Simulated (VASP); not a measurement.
# Ca in VASP: single point with PBE

Aim: the single point of Ca with PBE.

All numbers are computed with VASP 6.6.1; they aren't measurements. Logs are shortened: lines on timing, memory, paths and dates and some standing lists are left out, and cuts for length are marked.

### 1 The cell of the first run

The cell holds a sublattice, 1 atom: a = 3.802 Å, b = 3.802 Å, c = 3.802 Å, α = 90.00°, β = 90.00°, γ = 90.00°.

### 2 Single point, PBE

INCAR reads:

```
  ALGO = Normal
  EDIFF = 1E-6
  ENCUT = 400
  GGA = PE
  GGA_COMPAT = False
  ISIF = 2
  ISMEAR = 0
  LASPH = True
  LCHARG = False
  LREAL = False
  LWAVE = False
  NBANDS = 11
  NELM = 120
  PREC = Accurate
  SIGMA = 0.1
```

KPOINTS reads:

```
k-points
0
Gamma
  8 8 8
```

POSCAR reads:

```
Ca
1.0
    3.8017160000      0.0000000000      0.0000000000
    0.0000000000      3.8017160000      0.0000000000
    0.0000000000      0.0000000000      3.8017160000
Ca
1
Direct
    0.5000000000      0.5000000000      0.5000000000
```

Potentials or basis: VASP PAW PBE potentials, release 64 (Ca_sv).

Started as:

```sh
cat potpaw_PBE.64/Ca_sv/POTCAR > POTCAR
mpirun -np 1 vasp_std > vasp.out
```

OUTCAR:

```text
EDIFF = 1E-6
   ENCUT = 400
   GGA = PE
   ISIF = 2
   ISMEAR = 0
   LASPH = True
   LREAL = False
   NELM = 120
   PREC = Accurate

 ion  position               nearest neighbor table
   1  0.500  0.500  0.500-

  LATTYP: Found a simple cubic cell.
 ALAT       =     3.8017160000

  Lattice vectors:

 A1 = (   3.8017160000,   0.0000000000,   0.0000000000)
 A2 = (   0.0000000000,   3.8017160000,   0.0000000000)
 A3 = (   0.0000000000,   0.0000000000,   3.8017160000)

Analysis of symmetry for initial positions (statically):
=====================================================================
 Subroutine PRICEL returns:
 Original cell was already a primitive cell.

 Routine SETGRP: Setting up the symmetry group for a
 simple cubic supercell.

 Subroutine GETGRP returns: Found 48 space group operations
 (whereof 48 operations were pure point group operations)
 out of a pool of 48 trial point group operations.

The static configuration has the point symmetry O_h .

Analysis of symmetry for dynamics (positions and initial velocities):
=====================================================================
 Subroutine PRICEL returns:
 Original cell was already a primitive cell.

 Routine SETGRP: Setting up the symmetry group for a
 simple cubic supercell.

 Subroutine GETGRP returns: Found 48 space group operations
 (whereof 48 operations were pure point group operations)
 out of a pool of 48 trial point group operations.

The dynamic configuration has the point symmetry O_h .

 Subroutine INISYM returns: Found 48 space group operations
 (whereof 48 operations are pure point group operations),
 and found     1 'primitive' translations

----------------------------------------------------------------------------------------

                                     Primitive cell

  volume of cell :      54.9464

  direct lattice vectors                    reciprocal lattice vectors
     3.801716000  0.000000000  0.000000000     0.263039112  0.000000000  0.000000000
     0.000000000  3.801716000  0.000000000     0.000000000  0.263039112  0.000000000
     0.000000000  0.000000000  3.801716000     0.000000000  0.000000000  0.263039112

  length of vectors
     3.801716000  3.801716000  3.801716000     0.263039112  0.263039112  0.263039112

  position of ions in fractional coordinates (direct lattice)
     0.500000000  0.500000000  0.500000000

  ion indices of the primitive-cell ions
   primitive index   ion index
                 1           1

----------------------------------------------------------------------------------------

 KPOINTS: k-points

Automatic generation of k-mesh.
 Grid dimensions read from file:
 generate k-points for:    8    8    8

 Generating k-lattice:

  Cartesian coordinates                     Fractional coordinates (reciprocal lattice)
     0.032879889  0.000000000  0.000000000     0.125000000  0.000000000  0.000000000
     0.000000000  0.032879889  0.000000000     0.000000000  0.125000000  0.000000000
     0.000000000  0.000000000  0.032879889     0.000000000  0.000000000  0.125000000

  Length of vectors
     0.032879889  0.032879889  0.032879889

  Shift w.r.t. Gamma in fractional coordinates (k-lattice)
     0.000000000  0.000000000  0.000000000

 Subroutine IBZKPT returns following result:
 ===========================================

 Found     35 irreducible k-points:

 Following reciprocal coordinates:
            Coordinates               Weight
  0.000000  0.000000  0.000000      1.000000
  0.125000  0.000000  0.000000      6.000000
  0.250000  0.000000  0.000000      6.000000
  0.375000  0.000000  0.000000      6.000000
  0.500000  0.000000  0.000000      3.000000
  0.125000  0.125000  0.000000     12.000000
[... 16 lines left out ...]
  0.375000  0.375000  0.125000     24.000000
  0.500000  0.375000  0.125000     24.000000
 [... further k-points ...]
   k-points           NKPTS =     35   k-points in BZ     NKDIM =     35   number of bands    NBANDS=     11
   number of dos      NEDOS =    301   number of ions     NIONS =      1
   total plane-waves  NPLWV =  21952
   dimension x,y,z NGX =    28 NGY =   28 NGZ =   28
   dimension x,y,z NGXF=    56 NGYF=   56 NGZF=   56
   ions per type =               1
   NGX,Y,Z   is equivalent  to a cutoff of  12.24, 12.24, 12.24 a.u.
   NGXF,Y,Z  is equivalent  to a cutoff of  24.49, 24.49, 24.49 a.u.
 SYSTEM =  unknown system
   PREC   = accura    normal or accurate (medium, high low for compatibility)
   ISTART =      0    job   : 0-new  1-cont  2-samecut
   ICHARG =      2    charge: 1-file 2-atom 10-const
   ISPIN  =      1    spin polarized calculation?
   LNONCOLLINEAR =      F non collinear calculations
   LSORBIT =      F    spin-orbit coupling
   LASPH  =      T    aspherical Exc in radial PAW
   ENCUT  =  400.0 eV  29.40 Ry    5.42 a.u.   6.20  6.20  6.20*2*pi/ulx,y,z
   NELM   =    120;   NELMIN=  2; NELMDL= -5     # of ELM steps
   EDIFF  = 0.1E-05   stopping-criterion for ELM
   LREAL  =      F    real-space projection
   EDIFFG = 0.1E-04   stopping-criterion for IOM
   NSW    =      0    number of steps for IOM
   IBRION =     -1    ionic relax: 0-MD 1-quasi-New 2-CG
   NFREE  =      0    steps in history (QN), initial steepest desc. (CG)
   ISIF   =      2    stress and relaxation
   ISYM   =      2    0-nonsym 1-usesym 2-fastsym
   POTIM  = 0.5000    time-step for ionic-motion
   TEBEG  =    0.0;   TEEND  =   0.0 temperature during run
   PSTRESS=    0.0 pullay stress
   NELECT =      10.0000    total number of electrons
   NUPDOWN=      -1.0000    fix difference up-down
   EMIN   =  10.00;   EMAX   =-10.00  energy-range for DOS
   EFERMI =   0.00;   METHOD = LEGACY
   ISMEAR =     0;   SIGMA  =   0.10  broadening in eV -4-tet -1-fermi 0-gaus
   EFERMI_NEDOS =   21; number of points for ismear=-14 and -15
   IALGO  =     38    algorithm
   IMIX   =      4    mixing-type and parameters
     AMIX     =   0.40;   BMIX     =  1.00
     AMIX_MAG =   1.60;   BMIX_MAG =  1.00
  volume/ion in A,a.u.               =      54.95       370.80
  Fermi-wavevector in a.u.,A,eV,Ry     =   0.927745  1.753183 11.710674  0.860710
  Thomas-Fermi vector in A             =   2.053847
   LORBIT       =      0    0 simple, 1 ext, 2 COOP (PROOUT), +10 PAW based schemes
   GGA     = PE    functional components
   LHFCALC =     F    Hartree Fock is set to
   AEXX    =    0.0000 exact exchange contribution
   IVDW    =     0    specifies the selected vdW correction
   LEPSILON=     F    determine dielectric tensor
   LRPA    =     F    only Hartree local field effects (RPA)
 non-spin polarized calculation
 Gauss-broadening in eV      SIGMA  =   0.10
  energy-cutoff  :      400.00
  volume of cell :       54.95
 maximum number of plane-waves:      1021
 NGX is ok and might be reduce to    28
   NGX = 13   NGY = 13   NGZ = 13

 number of electron      10.0000005 magnetization

 Free energy of the ion-electron system (eV)
  ---------------------------------------------------
  ext. energy  EPLUGINS =         0.00000000
  ---------------------------------------------------
  free energy    TOTEN  =        -1.47772957 eV

  energy without entropy =       -1.47432953  energy(sigma->0) =       -1.47602955

 E-fermi :   0.9794     XC(G=0):  -6.9395

 val. band max:        0.9781811457   @ k =   0.5000   0.5000   0.1250
 cond. band min:       1.1111703856   @ k =   0.3750   0.0000   0.0000
 fundamental gap:      0.1329892399
 Fermi energy:         0.9793711392

 k-point     1 :       0.0000    0.0000    0.0000
  band No.  band energies     occupation
      1     -41.7410      2.00000
      2     -22.6631      2.00000
      3     -22.6631      2.00000
      4     -22.6631      2.00000
      5      -2.5341      2.00000
      6       1.7576      0.00000
      7       1.7576      0.00000
      8       4.2602      0.00000
      9       4.2602      0.00000
     10       4.2602      0.00000
     11       8.0634      0.00000

 k-point     2 :       0.1250    0.0000    0.0000
  band No.  band energies     occupation
      1     -41.7400      2.00000
      2     -22.6767      2.00000
      3     -22.6620      2.00000
      4     -22.6620      2.00000
      5      -2.3531      2.00000
      6       1.7811      0.00000
      7       1.8087      0.00000
      8       4.0917      0.00000
      9       4.0917      0.00000
     10       4.2719      0.00000
     11       6.9967      0.00000

 k-point     3 :       0.2500    0.0000    0.0000
  band No.  band energies     occupation
      1     -41.7378      2.00000
      2     -22.7094      2.00000
      3     -22.6593      2.00000
      4     -22.6593      2.00000
      5      -1.8313      2.00000
      6       1.6831      0.00000
      7       1.9381      0.00000
      8       3.7497      0.00000
      9       3.7497      0.00000
     10       4.3000      0.00000
     11       5.6880      0.00000

 k-point     4 :       0.3750    0.0000    0.0000
  band No.  band energies     occupation
      1     -41.7356      2.00000
      2     -22.7419      2.00000
      3     -22.6566      2.00000
      4     -22.6566      2.00000
      5      -1.0366      2.00000
      6       1.1112      0.06233
      7       2.0773      0.00000
      8       3.4665      0.00000
      9       3.4665      0.00000
     10       4.3285      0.00000
     11       5.1134      0.00000

 k-point     5 :       0.5000    0.0000    0.0000
  band No.  band energies     occupation
      1     -41.7347      2.00000
      2     -22.7553      2.00000
      3     -22.6555      2.00000
      4     -22.6555      2.00000
      5      -0.3237      2.00000
      6       0.4129      2.00000
      7       2.1383      0.00000
      8       3.3609      0.00000
      9       3.3609      0.00000
     10       4.3403      0.00000
     11       5.0441      0.00000
[... 211 lines left out ...]
 k-point    21 :       0.3750    0.2500    0.1250
  band No.  band energies     occupation
      1     -41.7316      2.00000
      2     -22.7355      2.00000
      3     -22.7005      2.00000
      4     -22.6660      2.00000
      5      -0.2383      2.00000
      6       1.5244      0.00000
      7       2.3443      0.00000
      8       2.9544      0.00000
      9       3.5208      0.00000
     10       3.7166      0.00000
     11       5.4851      0.00000

 k-point    22 :       0.5000    0.2500    0.1250
  band No.  band energies     occupation
      1     -41.7307      2.00000
      2     -22.7486      2.00000
      3     -22.6992      2.00000
      4     -22.6649      2.00000
      5       0.6162      2.00000
      6       0.6988      1.99993
      7       2.5191      0.00000
      8       2.7742      0.00000
      9       3.6989      0.00000
     10       3.7379      0.00000
     11       5.0571      0.00000

 k-point    23 :       0.3750    0.3750    0.1250
  band No.  band energies     occupation
      1     -41.7294      2.00000
      2     -22.7324      2.00000
      3     -22.7316      2.00000
      4     -22.6633      2.00000
      5       0.3973      2.00000
      6       1.6079      0.00000
      7       2.3695      0.00000
      8       2.8141      0.00000
      9       3.5793      0.00000
     10       3.6487      0.00000
     11       5.3654      0.00000

 k-point    24 :       0.5000    0.3750    0.1250
  band No.  band energies     occupation
      1     -41.7285      2.00000
      2     -22.7450      2.00000
      3     -22.7306      2.00000
      4     -22.6622      2.00000
      5       0.8887      1.80008
      6       1.3435      0.00000
      7       2.5322      0.00000
      8       2.6133      0.00000
      9       3.6490      0.00000
     10       3.8240      0.00000
     11       4.9753      0.00000

 [... further k-points ...]

------------------------ aborting loop because EDIFF is reached ----------------------------------------

  FORCE on cell =-STRESS in cart. coord.  units (eV):
  Direction    XX          YY          ZZ          XY          YZ          ZX
  --------------------------------------------------------------------------------------
  -------------------------------------------------------------------------------------
  Total       -0.6398788     -0.6398788     -0.6398788      0.0000000     -0.0000000      0.0000000
  in kB      -18.6581812    -18.6581812    -18.6581812      0.0000000     -0.0000000      0.0000000
  external PRESSURE =     -18.6581812 kB  Pullay stress =       0.0000000 kB

 VOLUME and BASIS-vectors are now :
 -----------------------------------------------------------------------------
  energy-cutoff  :      400.00
  volume of cell :       54.95
      direct lattice vectors                 reciprocal lattice vectors
     3.801716000  0.000000000  0.000000000     0.263039112  0.000000000  0.000000000
     0.000000000  3.801716000  0.000000000     0.000000000  0.263039112  0.000000000
     0.000000000  0.000000000  3.801716000     0.000000000  0.000000000  0.263039112

 POSITION                                       TOTAL-FORCE (eV/Angst)
 -----------------------------------------------------------------------------------
      1.90086      1.90086      1.90086         0.000000      0.000000      0.000000
 -----------------------------------------------------------------------------------
    total drift:                                0.000000      0.000000      0.000000

  FREE ENERGIE OF THE ION-ELECTRON SYSTEM (eV)
  ---------------------------------------------------
  free  energy   TOTEN  =        -1.4777295739 eV

  energy  without entropy=       -1.4743295327  energy(sigma->0) =       -1.47602955
```

Wall time 13 s (1 thread of Intel Xeon Platinum 8488C (Sapphire Rapids), shared host); peak memory 0.15 GiB.

Results:

| Item | Value |
| --- | --- |
| Free energy | -1.4777 eV |
| Pressure | -1.9 GPa |
| Band gap on the k mesh | zero (band 5 reaches 1.70 eV, above the bottom of band 6 at 0.41 eV) |

Levels at points of the mesh, in eV from the Fermi level:
```
           k point  band 3  band 4  band 5  band 6  band 7  band 8
(0.00, 0.00, 0.00)  -23.64  -23.64   -3.51    0.78    0.78    3.28
(0.50, 0.00, 0.00)  -23.63  -23.63   -1.30   -0.57    1.16    2.38
(0.50, 0.50, 0.00)  -23.72  -23.63   -0.10    0.58    1.70    1.70
(0.50, 0.50, 0.50)  -23.71  -23.71    0.72    0.72    0.72    3.84
```
